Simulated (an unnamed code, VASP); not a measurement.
**One calculation of W, two programs**

Contents of INCAR:

```
PREC = Accurate
ENCUT = 520
EDIFF = 1E-6
ISMEAR = 0
SIGMA = 0.15
LREAL = False
LASPH = True
NELM = 100
ALGO = Fast
ISIF = 2
LWAVE = False
LCHARG = False
GGA = PE
NBANDS = 13
```

The input KPOINTS:

```
Automatic mesh
0
Gamma
  22 22 22
```

File POSCAR:

```
W
1.0
   -1.8720207957      1.6602049895      1.6602049895
    1.6602049895     -1.8720207957      1.6602049895
    1.6602049895      1.6602049895     -1.8720207957
W
1
Direct
    0.0000000000      0.0000000000      0.0000000000
```

Input for the unnamed code:

```yaml
crystal:
  lattice:
    - [-1.8720207957, 1.6602049895, 1.6602049895]
    - [1.6602049895, -1.8720207957, 1.6602049895]
    - [1.6602049895, 1.6602049895, -1.8720207957]
  atoms:
    - { symbol: W, position: [0.0, 0.0, 0.0] }
basis:
  ecutwfc: 420
kpoints:
  mp_grid: { grid: [22, 22, 22] }
hamiltonian:
  xc: pbe
  pseudopotentials: { kind: paw, paw: { folder: soft_1 } }
scf:
  occupations: { method: gaussian, width: 0.15 }
output:
  forces: true
  stress: true
  eigenvalues: true
  write_density: true
  write_potential: true
  elf: true
  volumetric_format: npy
```

Alike in both runs: task single point; functional PBE; k mesh 22 × 22 × 22; occupations gaussian, width 0.15 eV; no spin polarisation.

|  | VASP | unnamed code |
| --- | --- | --- |
| version | VASP 6.6.1 | unnamed code |
| potentials or method | VASP PAW PBE potentials, release 64 (W_sv) | scalar-relativistic, plane waves, PAW |
| plane-wave cutoff (eV) | 520 | 420 |
| valence electrons in the cell | 14 | 14 |

```tsv
	VASP	unnamed code	unnamed code less VASP
gap on the k mesh at the Fermi level (eV)	none	none	-
pressure (GPa)	-17.1	-17.6	-0.49
traceless stress, the component that is largest in VASP (GPa)	20.77	20.38	-0.395
```

A gap of «none» marks a metal or a gap that the smearing closes.

Spin-orbit coupling is off throughout.

Cost of the runs:

|  | unnamed code | VASP |
| --- | --- | --- |
| wall time | 14 s | not given |
| run on | 1 thread | 1 core |
| processor | Arm Neoverse V2 | Intel Xeon 6975P-C (Granite Rapids) |
| launch command | `dft run input.yaml --threads 1 --pin off --max-ram 2048MiB --backend cpu --events-out ev --progress --plain --runs-dir out` | `mpirun -np 1 vasp_std > vasp.out` |

Each run was timed once on a host shared with other jobs, which can slow it. A run may also have computed things that aren't shown. The unnamed code was a development build. These times show the scale of the cost.
